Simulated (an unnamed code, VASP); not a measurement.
Si4BW in VASP and in the unnamed code

```xyz
12
Lattice="2.7709 0.0000 0.0000 -0.0115 5.6264 0.0000 -0.0791 -0.0893 11.2135" Properties=species:S:1:pos:R:3 pbc="T T T"
Si   -0.0477    0.8469    9.2092
Si    2.7316    0.8611    3.6514
Si   -0.0630    4.6338    7.6572
Si   -0.0070    4.7654    1.9360
Si   -0.0243    2.0082    6.4799
Si    0.0017    1.9505    0.8406
Si    2.6878    3.4134   10.4224
Si    2.7128    3.6846    4.6796
B     2.6627    2.7367    8.4301
B    -0.0214    2.8057    2.7538
W     1.3461   -0.0082    5.6901
W     1.2919    5.4796   11.1376
```

Change from the starting cell: the structure that the rattled cell fell into.

Alike in both runs: task relaxation of cell and atoms; functional PBE; k mesh 6 × 4 × 2; occupations gaussian, width 0.1 eV; no spin polarisation.

|  | VASP | unnamed code |
| --- | --- | --- |
| version | VASP 6.6.1 | unnamed code |
| potentials or method | VASP PAW PBE potentials, release 64 (Si, B, W_sv) | scalar-relativistic, plane waves, PAW |
| plane-wave cutoff (eV) | 600 | 420 |
| valence electrons in the cell | 66 | 66 |

```csv
,VASP,unnamed code,unnamed code less VASP
"gap on the k mesh at the Fermi level, each at its own relaxed structure (eV)",none,none,-
relaxed volume (Å³/atom),14.38,14.38,+0.004
relaxed length of the cell vector where the two differ most in proportion (Å),2.675,2.675,+0.0005
```

A gap of «none» marks a metal or a gap that the smearing closes.

The k mesh is coarse, so the values compare programs but aren't converged. Neither program's run includes spin-orbit coupling.

Time and hardware:

|  | VASP | unnamed code |
| --- | --- | --- |
| wall time | not given | 189 s |
| run on | 1 core | 1 thread |
| processor | virtual AMD Turin | AMD EPYC (Zen 3) |
| launch command | `mpirun -np 1 vasp_std > vasp.out` | `dft run input.yaml --threads 1 --pin off --max-ram 2560MiB --backend cpu --events-out ev --progress --plain --runs-dir out` |

Each time is that of a single run on a shared host, so it is rough. The unnamed code's time covers its whole relaxation, of 6 steps. The unnamed code was a development build.
